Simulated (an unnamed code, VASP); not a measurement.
**AlGaN2: VASP beside the unnamed code**

POSCAR

```
AlGaN2
1.0
    3.0129853682      0.0000000000      0.0000000000
    0.0000000000      3.1262686225      0.0000000000
    0.0000000000      0.0000000000      4.5223077171
Al Ga N
1 1 2
Direct
    0.5000000000      0.5000000000      0.5023640375
    0.0000000000      0.0000000000      0.0029460647
    0.5000000000      0.0000000000      0.7369978755
    0.0000000000      0.5000000000      0.2576920223
```

Contents of INCAR.step1:

```
PREC = Accurate
ENCUT = 520
ISMEAR = 0
SIGMA = 0.02
LREAL = False
LASPH = True
NELM = 100
NBANDS = 21
GGA = PE
ALGO = Normal
EDIFF = 1E-4
LWAVE = True
LCHARG = False
```

The input INCAR.step2:

```
PREC = Accurate
ENCUT = 520
EDIFF = 1E-6
ISMEAR = 0
SIGMA = 0.02
LREAL = False
LASPH = True
NELM = 100
ALGO = Normal
ISIF = 2
LWAVE = False
LCHARG = False
METAGGA = R2SCAN
LMIXTAU = True
NBANDS = 21
ISTART = 1
```

Contents of KPOINTS:

```
regular mesh
0
Gamma
  8 8 6
```

Input for the unnamed code:

```yaml
crystal:
  lattice:
    - [3.0129853682, 0.0, 0.0]
    - [0.0, 3.1262686225, 0.0]
    - [0.0, 0.0, 4.5223077171]
  atoms:
    - { symbol: Al, position: [0.5, 0.5, 0.5023640375] }
    - { symbol: Ga, position: [0.0, 0.0, 0.0029460647] }
    - { symbol: "N", position: [0.5, 0.0, 0.7369978755] }
    - { symbol: "N", position: [0.0, 0.5, 0.2576920223] }
basis:
  ecutwfc: 500
kpoints:
  mp_grid: { grid: [8, 8, 6] }
  band_path: { path: [VBM, CBM], npoints: 2 }
hamiltonian:
  xc: r2scan
scf:
  occupations: { method: gaussian, width: 0.02 }
output:
  forces: true
  stress: true
  eigenvalues: true
checkpoint:
  read: start.run
  write: ck
  compress: false
  write_wavefunctions: false
  write_every: 100000
```

Alike in both runs: task single point; functional r2SCAN; k mesh 8 × 8 × 6; occupations gaussian, width 0.02 eV; no spin polarisation.

```csv
,VASP,unnamed code
version,VASP 6.6.1,unnamed code
potentials or method,"VASP PAW PBE potentials, release 64 (Al, Ga_d, N), cutoff 520 eV","scalar-relativistic, plane waves, PAW"
valence electrons in the cell,26,26
```

VASP gave:

```
gap on the k mesh at the Fermi level (eV)                     : 3.27
least direct gap on the mesh (eV)                             : 3.27
pressure (GPa)                                                : 5.1
traceless stress, the component that is largest in VASP (GPa) : 9.43
rms of the force components (eV/Å)                            : 0.040
```

**Question.** Estimate the unnamed code's values.

**Answer.** gap on the k mesh at the Fermi level (eV): 3.26; least direct gap on the mesh (eV): 3.26; pressure (GPa): 4.7; traceless stress, the component that is largest in VASP (GPa): 9.40; rms of the force components (eV/Å): 0.000.

VASP's potentials were made for PBE, not for r2SCAN. Atom by atom the forces differ by 0.040 eV/Å (rms over components).

Cost of the runs:

- unnamed code: 57 s of wall time on 1 thread of an Intel Xeon at 2.5 GHz (Skylake/Cascade Lake), started by `dft run input.yaml --threads 1 --pin off --max-ram 2560MiB --backend cpu --events-out ev --progress --plain --runs-dir out`.

Each time is that of a single run on a host shared with other jobs, which can slow it. A time includes anything else that the run computed. The unnamed code was a development build. These times show the scale of the cost.
